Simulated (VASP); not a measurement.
**Mo: relaxation of cell and atoms with PBE**

Mo:

```xyz
1
Lattice="-1.5816 1.5816 1.5816 1.5816 -1.5816 1.5816 1.5816 1.5816 -1.5816" Properties=species:S:1:pos:R:3 pbc="T T T"
Mo    0.0000    0.0000    0.0000
```

```
Program                : VASP 6.6.1
Task                   : relaxation of cell and atoms
Functional             : PBE
Potentials or basis    : VASP PAW PBE potentials, release 64 (Mo_sv)
Cutoff                 : 500 eV
k mesh                 : 18 × 18 × 18
Occupations            : gaussian, width 0.1 eV
Spin                   : no spin polarisation
Dipole correction      : no
Further INCAR settings : ALGO = Normal; EDIFF = 1e-07; IBRION = 2; EDIFFG = -0.002; NSW = 100; ISIF = 3
```

| Property | Result |
| --- | --- |
| Relaxed volume | 15.82 Å³/atom |
| Relaxed cell | a = 2.739 Å, b = 2.739 Å, c = 2.739 Å, α = 109.47°, β = 109.47°, γ = 109.47° |
| Space group after relaxing (to 0.1 Å) | Im-3m (No. 229) |
| Energy gained by relaxing | 0.0 meV/atom |
| Ionic steps | 3 |
| Pressure after relaxing | 0.0 GPa |
| Band gap on the k mesh | zero (bands 7 and 8 overlap by 5.26 eV) |

Final structure:
```cif
data_structure
_symmetry_space_group_name_H-M 'P 1'
_symmetry_Int_Tables_number 1
_cell_length_a 2.7388
_cell_length_b 2.7388
_cell_length_c 2.7388
_cell_angle_alpha 109.471
_cell_angle_beta 109.471
_cell_angle_gamma 109.471
_cell_volume 15.82
loop_
_atom_site_label
_atom_site_type_symbol
_atom_site_fract_x
_atom_site_fract_y
_atom_site_fract_z
_atom_site_occupancy
Mo1 Mo 0.00000 0.00000 0.00000 1
```

Levels at points of the mesh, in eV from the Fermi level:
| k point | band 5 | band 6 | band 7 | band 8 | band 9 | band 10 |
| --- | --- | --- | --- | --- | --- | --- |
| (0.00, 0.00, 0.00) | -7.21 | -1.36 | -1.36 | -1.36 | 1.62 | 1.62 |
| (0.50, 0.00, 0.00) | -5.27 | -3.36 | 1.57 | 1.65 | 2.27 | 4.64 |
| (0.50, 0.50, 0.50) | -5.37 | -5.37 | 3.90 | 3.90 | 3.90 | 8.96 |

Wall time 51 s on 1 thread of Intel Xeon 8481C (shared host), peak memory 0.15 GiB.
